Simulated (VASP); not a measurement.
A run of VASP 6.6.1 is set up as follows.

INCAR

```
PREC     = Accurate       # precision mode
ENCUT    = 520            # plane-wave cutoff, eV
EDIFF    = 1E-7           # SCF threshold, eV
ISMEAR   = 0              # smearing method
SIGMA    = 0.01           # smearing width, eV
LREAL    = F              # projectors in reciprocal space
LASPH    = T              # aspherical terms in the spheres
NELM     = 60             # most SCF steps
ALGO     = Normal         # electronic algorithm
ISIF     = 2              # what is computed and relaxed
LWAVE    = F              # write WAVECAR
LCHARG   = F              # write CHGCAR
GGA      = PE             # functional
NBANDS   = 17             # bands
```

Contents of KPOINTS:

```
regular mesh
0
Gamma
  8 8 8
```

POSCAR

```
LiMgBN2
1.0
   -1.8653001403      1.8653001403      4.3550903566
    1.8653001403     -1.8653001403      4.3550903566
    1.8653001403      1.8653001403     -4.3550903566
Li Mg B N
1 1 1 2
Direct
    0.2500000000      0.7500000000      0.5000000000
    0.7500000000      0.2500000000      0.5000000000
    0.5000000000      0.5000000000      0.0000000000
    0.6512286241      0.6512286241      0.0000000000
    0.3487713759      0.3487713759      0.0000000000
```

Potentials or basis: VASP PAW PBE potentials, release 64 (Li_sv, Mg, B, N).

The run is started by

```bash
$ cat potpaw_PBE.64/Li_sv/POTCAR potpaw_PBE.64/Mg/POTCAR potpaw_PBE.64/B/POTCAR potpaw_PBE.64/N/POTCAR > POTCAR
$ mpirun -np 1 vasp_std > vasp.out
```

(1) Predict the band gap on the k mesh.

(2) Predict the largest force.

Results:

(1) 2.78 eV (least direct gap 3.63 eV).

(2) 1.093 eV/Å.

Caveat: forces of over 1 eV/Å act on the atoms, so gaps and moduli don't describe the material at rest.

The PBE single point behind this (5 atoms in its input) took 42 s (wall time) on one MPI rank of Intel Xeon 6975P-C (Granite Rapids). The host was shared with other jobs.
